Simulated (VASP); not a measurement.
Crystal: BeTe.

```
Be Te
1.0
     0.10520    2.82068    2.82068
     2.82068    0.10520    2.82068
     2.82068    2.82068    0.10520
Be Te
1 1
Direct
  0.00231 0.00231 0.00231
  0.24769 0.24769 0.24769
```

This cell differs from its parent crystal: epitaxial 111 strain -4.0%.

Base run:

| Property | Result |
| --- | --- |
| Program | VASP 6.6.1 |
| Functional | r2SCAN |
| Potentials or basis | VASP PAW PBE potentials, release 64 (Be, Te) |
| Cutoff | 520 eV |
| k mesh | 8 × 8 × 8 |
| Occupations | gaussian, width 0.01 eV |
| Spin | no spin polarisation |

Its results: band gap on the k mesh 1.91 eV (least direct gap 3.19 eV); pressure 4.8 GPa.

**Question.** The run is repeated on the same cell with these changes: functional from r2SCAN to PBE; k mesh from 8 × 8 × 8 to 4 × 4 × 4. What comes out?

**Answer.** Band gap on the k mesh 1.56 eV (least direct gap 2.79 eV); pressure 5.3 GPa.

Several settings changed at once.

Caveats: some runs use coarse meshes; spin-orbit coupling is left out, which moves the levels of the heavy elements; the cell stands under pressure (at least some runs); the PAW data sets were made with another functional, which shifts forces and pressure a little (at least some runs).

A k mesh can miss the band edges.

Wall-clock times with 2 atoms in the input: PBE single point, 6.9 s; r2SCAN single point, 62 s. They ran on one MPI rank of Intel Xeon Platinum 8559C (Emerald Rapids). Launch command: `mpirun -np 1 vasp_std > vasp.out`. The times give a sense of scale, and aren't a controlled comparison. The hosts were shared with other jobs, which can slow a run.
